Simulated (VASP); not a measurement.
# Ta (C2/m) in VASP: relaxation of cell and atoms with PBE

Aim: the relaxation of cell and atoms of Ta with PBE.

All numbers are computed with VASP 6.6.1; they aren't measurements. Logs are shortened: lines on timing, memory, paths and dates and some standing lists are left out, and cuts for length are marked.

### Step 1. The cell of the first run

The structure is monoclinic, space group C2/m (No. 12). The conventional cell has a = 4.868 Å, b = 3.256 Å, c = 4.906 Å, α = 90.00°, β = 96.90°, γ = 90.00°. Ta (site symmetry m) has 13 Ta at 2.83 to 3.44 Å within 3.7 Å.

### Step 2. Relaxation of cell and atoms, PBE (atoms taken out)

INCAR

```
PREC = Accurate ; ENCUT = 600
EDIFF = 1E-6 ; ISMEAR = 0
SIGMA = 0.1 ; LREAL = F
LASPH = T ; NELM = 100
ALGO = Fast ; ISIF = 3
LWAVE = F ; LCHARG = F
GGA = PE ; IBRION = 2
NSW = 90 ; EDIFFG = -0.0325
```

KPOINTS

```
Automatic mesh
0
Gamma
  8 8 4
```

POSCAR

```
Ta
1.0
    2.4339907633     -1.6280251244      0.0016380136
    2.4339907633      1.6280251244      0.0016380136
   -0.5927193356      0.0000000000      4.8695663113
Ta
2
Direct
    0.2335941933      0.2335941933      0.2627483778
    0.7664058067      0.7664058067      0.7372516222
```

Potentials or basis: VASP PAW PBE potentials, release 64 (Ta_pv).

Launch:

```console
$ cat potpaw_PBE.64/Ta_pv/POTCAR > POTCAR
$ mpirun -np 1 vasp_std > vasp.out
```

OUTCAR:

```text
PREC = Accurate
   ENCUT = 600
   EDIFF = 1E-6
   ISMEAR = 0
   LREAL = F
   LASPH = T
   NELM = 100
   ISIF = 3
   GGA = PE
   IBRION = 2
   NSW = 90
   EDIFFG = -0.0325

 ion  position               nearest neighbor table
   1  0.234  0.234  0.263-   2 2.83   2 2.83   2 3.07   2 3.07   2 3.23   2 3.27   2 3.44
   2  0.766  0.766  0.737-   1 2.83   1 2.83   1 3.07   1 3.07   1 3.23   1 3.27   1 3.44

  LATTYP: Found a base centered monoclinic cell.
 ALAT       =     4.8679826289
 B/A-ratio  =     0.6688705562
 C/A-ratio  =     1.0077082635
 COS(beta)  =    -0.1201592802

  Lattice vectors:

 A1 = (   2.4339907633,  -1.6280251244,   0.0016380136)
 A2 = (   2.4339907633,   1.6280251244,   0.0016380136)
 A3 = (  -0.5927193356,   0.0000000000,   4.8695663113)

Analysis of symmetry for initial positions (statically):
=====================================================================
 Subroutine PRICEL returns:
 Original cell was already a primitive cell.

 Routine SETGRP: Setting up the symmetry group for a
 base centered monoclinic supercell.

 Subroutine GETGRP returns: Found  4 space group operations
 (whereof  4 operations were pure point group operations)
 out of a pool of  4 trial point group operations.

The static configuration has the point symmetry C_2h.

Analysis of symmetry for dynamics (positions and initial velocities):
=====================================================================
 Subroutine PRICEL returns:
 Original cell was already a primitive cell.

 Routine SETGRP: Setting up the symmetry group for a
 base centered monoclinic supercell.

 Subroutine GETGRP returns: Found  4 space group operations
 (whereof  4 operations were pure point group operations)
 out of a pool of  4 trial point group operations.

The dynamic configuration has the point symmetry C_2h.

 Subroutine INISYM returns: Found  4 space group operations
 (whereof  4 operations are pure point group operations),
 and found     1 'primitive' translations

----------------------------------------------------------------------------------------

                                     Primitive cell

  volume of cell :      38.5954

  direct lattice vectors                    reciprocal lattice vectors
     2.433990763 -1.628025124  0.001638014     0.205407126 -0.307120567  0.025001975
     2.433990763  1.628025124  0.001638014     0.205407126  0.307120567  0.025001975
    -0.592719336  0.000000000  4.869566311    -0.000138189  0.000000000  0.205340277

  length of vectors
     2.928272447  2.928272447  4.905506322     0.370324491  0.370324491  0.205340323

  position of ions in fractional coordinates (direct lattice)
     0.233594193  0.233594193  0.262748378
     0.766405807  0.766405807  0.737251622

  ion indices of the primitive-cell ions
   primitive index   ion index
                 1           1
                 2           2

----------------------------------------------------------------------------------------

 KPOINTS: Automatic mesh

Automatic generation of k-mesh.
 Grid dimensions read from file:
 generate k-points for:    8    8    4

 Generating k-lattice:

  Cartesian coordinates                     Fractional coordinates (reciprocal lattice)
     0.025675891 -0.038390071  0.003125247     0.125000000  0.000000000 -0.000000000
     0.025675891  0.038390071  0.003125247     0.000000000  0.125000000 -0.000000000
    -0.000034547  0.000000000  0.051335069     0.000000000  0.000000000  0.250000000

  Length of vectors
     0.046290561  0.046290561  0.051335081

  Shift w.r.t. Gamma in fractional coordinates (k-lattice)
     0.000000000  0.000000000  0.000000000

 Subroutine IBZKPT returns following result:
 ===========================================

 Found     78 irreducible k-points:

 Following reciprocal coordinates:
            Coordinates               Weight
  0.000000  0.000000  0.000000      1.000000
  0.125000 -0.000000  0.000000      4.000000
  0.250000 -0.000000  0.000000      4.000000
  0.375000 -0.000000  0.000000      4.000000
  0.500000 -0.000000  0.000000      2.000000
  0.125000  0.125000  0.000000      2.000000
[... 16 lines left out ...]
  0.125000  0.000000  0.250000      4.000000
  0.250000 -0.000000  0.250000      4.000000
 [... further k-points ...]
   k-points           NKPTS =     78   k-points in BZ     NKDIM =     78   number of bands    NBANDS=     15
   number of dos      NEDOS =    301   number of ions     NIONS =      2
   total plane-waves  NPLWV =  23040
   dimension x,y,z NGX =    24 NGY =   24 NGZ =   40
   dimension x,y,z NGXF=    48 NGYF=   48 NGZF=   80
   ions per type =               2
   NGX,Y,Z   is equivalent  to a cutoff of  13.63, 13.63, 13.56 a.u.
   NGXF,Y,Z  is equivalent  to a cutoff of  27.25, 27.25, 27.11 a.u.
 SYSTEM =  unknown system
   PREC   = accura    normal or accurate (medium, high low for compatibility)
   ISTART =      0    job   : 0-new  1-cont  2-samecut
   ICHARG =      2    charge: 1-file 2-atom 10-const
   ISPIN  =      1    spin polarized calculation?
   LNONCOLLINEAR =      F non collinear calculations
   LSORBIT =      F    spin-orbit coupling
   LASPH  =      T    aspherical Exc in radial PAW
   ENCUT  =  600.0 eV  44.10 Ry    6.64 a.u.   5.85  5.85  9.80*2*pi/ulx,y,z
   NELM   =    100;   NELMIN=  2; NELMDL= -5     # of ELM steps
   EDIFF  = 0.1E-05   stopping-criterion for ELM
   LREAL  =      F    real-space projection
   EDIFFG = -.3E-01   stopping-criterion for IOM
   NSW    =     90    number of steps for IOM
   IBRION =      2    ionic relax: 0-MD 1-quasi-New 2-CG
   NFREE  =      1    steps in history (QN), initial steepest desc. (CG)
   ISIF   =      3    stress and relaxation
   ISYM   =      2    0-nonsym 1-usesym 2-fastsym
   POTIM  = 0.5000    time-step for ionic-motion
   TEBEG  =    0.0;   TEEND  =   0.0 temperature during run
   PSTRESS=    0.0 pullay stress
   NELECT =      22.0000    total number of electrons
   NUPDOWN=      -1.0000    fix difference up-down
   EMIN   =  10.00;   EMAX   =-10.00  energy-range for DOS
   EFERMI =   0.00;   METHOD = LEGACY
   ISMEAR =     0;   SIGMA  =   0.10  broadening in eV -4-tet -1-fermi 0-gaus
   EFERMI_NEDOS =   21; number of points for ismear=-14 and -15
   IALGO  =     68    algorithm
   IMIX   =      4    mixing-type and parameters
     AMIX     =   0.40;   BMIX     =  1.00
     AMIX_MAG =   1.60;   BMIX_MAG =  1.00
  volume/ion in A,a.u.               =      19.30       130.23
  Fermi-wavevector in a.u.,A,eV,Ry     =   1.357387  2.565090 25.068736  1.842500
  Thomas-Fermi vector in A             =   2.484310
   LORBIT       =      0    0 simple, 1 ext, 2 COOP (PROOUT), +10 PAW based schemes
   GGA     = PE    functional components
   LHFCALC =     F    Hartree Fock is set to
   AEXX    =    0.0000 exact exchange contribution
   IVDW    =     0    specifies the selected vdW correction
   LEPSILON=     F    determine dielectric tensor
   LRPA    =     F    only Hartree local field effects (RPA)
 conjugate gradient relaxation of ions
 non-spin polarized calculation
 RMM-DIIS sequential band-by-band and
 Gauss-broadening in eV      SIGMA  =   0.10
  energy-cutoff  :      600.00
  volume of cell :       38.60
 maximum number of plane-waves:      1316
   NGX = 11   NGY = 11   NGZ = 19

--------------------------------------- Ionic step        1  -------------------------------------------

 number of electron      22.0000001 magnetization

 Free energy of the ion-electron system (eV)
  ---------------------------------------------------
  ext. energy  EPLUGINS =         0.00000000
  ---------------------------------------------------
  free energy    TOTEN  =       -23.43048479 eV

  energy without entropy =      -23.41687396  energy(sigma->0) =      -23.42367937

------------------------ aborting loop because EDIFF is reached ----------------------------------------

  FORCE on cell =-STRESS in cart. coord.  units (eV):
  Direction    XX          YY          ZZ          XY          YZ          ZX
  --------------------------------------------------------------------------------------
  -------------------------------------------------------------------------------------
  Total       -2.1615085     -1.1614516     -2.1423601      0.0000000      0.0000000      1.1720280
  in kB      -89.7287575    -48.2142937    -88.9338673      0.0000000      0.0000000     48.6533412
  external PRESSURE =     -75.6256395 kB  Pullay stress =       0.0000000 kB
[... 89 lines left out ...]
  FREE ENERGIE OF THE ION-ELECTRON SYSTEM (eV)
  ---------------------------------------------------
  free  energy   TOTEN  =       -23.5257373442 eV

  energy  without entropy=      -23.5145048148  energy(sigma->0) =      -23.52012108

[... ionic steps 4 to 8 ...]

--------------------------------------- Ionic step        9  -------------------------------------------

 number of electron      22.0000002 magnetization

------------------------ aborting loop because EDIFF is reached ----------------------------------------

  FORCE on cell =-STRESS in cart. coord.  units (eV):
  Direction    XX          YY          ZZ          XY          YZ          ZX
  --------------------------------------------------------------------------------------
  -------------------------------------------------------------------------------------
  Total       -0.2467453      0.0366758      0.1608290      0.0000000      0.0000000     -0.0200717
  in kB      -10.8337119      1.6103051      7.0614283      0.0000000      0.0000000     -0.8812771
  external PRESSURE =      -0.7206595 kB  Pullay stress =       0.0000000 kB
[... 57 lines left out ...]
  energy  without entropy=      -23.6375795599  energy(sigma->0) =      -23.64434665

--------------------------------------- Ionic step       11  -------------------------------------------

 number of electron      21.9999999 magnetization

 Free energy of the ion-electron system (eV)
  ---------------------------------------------------
  ext. energy  EPLUGINS =         0.00000000
  ---------------------------------------------------
  free energy    TOTEN  =       -23.65354476 eV

  energy without entropy =      -23.64064779  energy(sigma->0) =      -23.64709628

 E-fermi :   5.3947     XC(G=0): -12.5526

 val. band max:        5.3836726386   @ k =  -0.2500   0.1250  -0.0000
 cond. band min:       5.4029911013   @ k =   0.5000   0.3750   0.5000
 fundamental gap:      0.0193184628
 Fermi energy:         5.3946860759

 k-point     1 :       0.0000    0.0000    0.0000
  band No.  band energies     occupation
      1     -28.8583      2.00000
      2     -28.1008      2.00000
      3     -27.7411      2.00000
      4     -27.7396      2.00000
      5     -27.7348      2.00000
      6     -27.7189      2.00000
      7      -2.4832      2.00000
      8       1.0623      2.00000
      9       3.9848      2.00000
     10       6.0331      0.00000
     11       6.1297      0.00000
     12       6.2053      0.00000
     13       6.9057      0.00000
     14       9.0642      0.00000
     15       9.2510      0.00000
[... 397 lines left out ...]
 k-point    24 :       0.2500   -0.0000    0.2500
  band No.  band energies     occupation
      1     -28.6563      2.00000
      2     -28.3188      2.00000
      3     -28.2087      2.00000
      4     -27.9178      2.00000
      5     -27.8571      2.00000
      6     -27.7369      2.00000
      7      -0.2051      2.00000
      8       2.3205      2.00000
      9       3.9824      2.00000
     10       4.8184      2.00000
     11       4.8332      2.00000
     12       5.3232      1.68810
     13       8.6639      0.00000
     14       8.8219      0.00000
     15       8.9454      0.00000

 [... further k-points ...]

------------------------ aborting loop because EDIFF is reached ----------------------------------------

  FORCE on cell =-STRESS in cart. coord.  units (eV):
  Direction    XX          YY          ZZ          XY          YZ          ZX
  --------------------------------------------------------------------------------------
  -------------------------------------------------------------------------------------
  Total        0.0176055     -0.0044222     -0.0339847      0.0000000      0.0000000      0.0054548
  in kB        0.7732223     -0.1942213     -1.4925855      0.0000000      0.0000000      0.2395699
  external PRESSURE =      -0.3045281 kB  Pullay stress =       0.0000000 kB
[... 17 lines left out ...]
  FREE ENERGIE OF THE ION-ELECTRON SYSTEM (eV)
  ---------------------------------------------------
  free  energy   TOTEN  =       -23.6535447638 eV

  energy  without entropy=      -23.6406477885  energy(sigma->0) =      -23.64709628

 reached required accuracy - stopping structural energy minimisation
```

Run time: 2.8 min. Hardware: 1 thread of Intel Xeon Platinum 8559C (Emerald Rapids), shared host; peak memory 0.2 GiB.

What came out:

```yaml
Free_energy: -23.6535 eV
Relaxed_volume: 18.24 Å³/atom
Relaxed_cell: a = 2.877 Å, b = 2.877 Å, c = 4.695 Å, α = 90.01°, β = 90.01°, γ = 69.80°
Space_group_after_relaxing_to_0.1_Å: Im-3m (No. 229)
Energy_gained_by_relaxing: 111.5 meV/atom
Ionic_steps: 11
Pressure_after_relaxing: 0.0 GPa
Largest_force_after_relaxing: 0.027 eV/Å
Band_gap_on_the_k_mesh: zero (bands 11 and 12 overlap by 3.03 eV)
```

Forces in eV/Å, atoms in the order of the input:
```
Ta   0.025  0.000 -0.011
Ta  -0.025  0.000  0.011
```

Stress tensor (GPa, compression positive):
```
 0.08  0.00  0.02
 0.00 -0.02  0.00
 0.02  0.00 -0.15
```

The path:
```tsv
step	energy change (eV)	largest force (eV/Å)	pressure (GPa)	volume (Å³)
1	0.0000	0.6230	-7.56	38.60
2	0.0081	0.7131	19.41	33.69
3	-0.0953	0.7353	3.93	36.08
4	-0.1997	0.2964	3.28	35.91
5	-0.2014	0.2819	3.48	35.87
6	-0.1875	0.1925	-6.58	37.78
7	-0.2107	0.2473	-0.60	36.60
8	-0.2159	0.1775	-0.46	36.56
9	-0.2203	0.0825	-0.07	36.49
10	-0.2206	0.0577	0.06	36.47
11	-0.2231	0.0272	-0.03	36.48
```

Final structure:
```yaml
crystal:
  lattice:
    - [2.35533, -1.64631, 0.14411]
    - [2.35533, 1.64631, 0.14411]
    - [-0.28777, 0.00000, 4.68635]
  atoms:
    - { symbol: Ta, position: [0.24831, 0.24831, 0.25034] }
    - { symbol: Ta, position: [0.75169, 0.75169, 0.74966] }
```

Levels at points of the mesh, in eV from the Fermi level:
```csv
k point,band 7,band 8,band 9,band 10,band 11,band 12,band 13,band 14,band 15
"(0.00, 0.00, 0.00)",-7.88,-4.33,-1.41,0.64,0.74,0.81,1.51,3.67,3.86
"(0.50, 0.00, 0.00)",-3.10,-3.09,-1.44,-1.37,-0.59,-0.52,3.43,3.59,4.87
"(0.50, 0.50, 0.00)",-4.34,-3.75,-3.73,-1.43,1.43,3.74,4.82,6.66,6.76
"(0.00, 0.00, 0.50)",-5.62,-5.61,-0.45,-0.44,-0.11,-0.08,3.22,3.23,3.28
"(0.50, 0.00, 0.50)",-4.33,-4.33,-1.56,-1.56,1.55,1.55,3.88,3.88,4.88
"(0.50, 0.50, 0.50)",-2.90,-2.90,-1.91,-1.90,1.18,1.21,1.67,1.69,7.12
```

Caveat: the cell differs from its parent crystal (atoms taken out); spin-orbit coupling is left out, which moves the levels of the heavy elements.
